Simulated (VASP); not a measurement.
Set up this calculation in VASP 6.6.1, as the native input.

- Task: single point
- Functional: PBEsol
- Dispersion: D3(BJ)
- Potentials or basis: VASP PAW PBE potentials, release 64 (S, W_sv, Se)
- Cutoff: 400 eV
- k mesh: 12 × 12 × 1
- Occupations: gaussian, width 0.04 eV
- Spin: no spin polarisation
- Dipole correction: yes
- Further INCAR settings: ALGO = Normal; EDIFF = 1e-06; NBANDS = 20; NELMDL = -8

The structure of WSeS lies in POSCAR:

```
WSeS
1.0
    3.2058396756      0.0000000000      0.0000000000
   -1.6029198378      2.7763385995      0.0000000000
    0.0000000000      0.0000000000     25.9800000000
S W Se
1 1 1
Direct
    0.6666666667      0.3333333333      0.2987343303
    0.3333333333      0.6666666667      0.3576477801
    0.6666666667      0.3333333333      0.4230870187
```

One way to write it, as run:

INCAR

```
SYSTEM = WSeS
PREC = Accurate ; ENCUT = 400
EDIFF = 1E-6 ; ISMEAR = 0
SIGMA = 0.04 ; LREAL = .FALSE.
LASPH = .TRUE. ; NELM = 120
ALGO = Normal ; ISIF = 2
LWAVE = .FALSE. ; LCHARG = .FALSE.
LDIPOL = .TRUE. ; IDIPOL = 3
DIPOL = 0.5 0.5 0.360 ; GGA = PS
IVDW = 12 ; NBANDS = 20
GGA_COMPAT = .FALSE. ; NELMDL = -8
```

KPOINTS

```
regular mesh
0
G
  12 12 1
  0 0 0
```

Potentials or basis: VASP PAW PBE potentials, release 64 (S, W_sv, Se).

Command:

```console
$ cat potpaw_PBE.64/S/POTCAR potpaw_PBE.64/W_sv/POTCAR potpaw_PBE.64/Se/POTCAR > POTCAR
$ mpirun -np 1 vasp_std > vasp.out
```

Results of the run:

- Largest force: 0.122 eV/Å
- Band gap on the k mesh: 1.82 eV
- Dispersion energy per atom: -0.269 eV

Caveat: the PAW data sets were made with another functional, which shifts forces and pressure a little; spin-orbit coupling is left out, which moves the levels of the heavy elements.

Wall time 3.1 min on 1 thread of Intel(R) Xeon(R) Processor (Emerald Rapids), with other jobs on the host, peak memory 0.34 GiB.
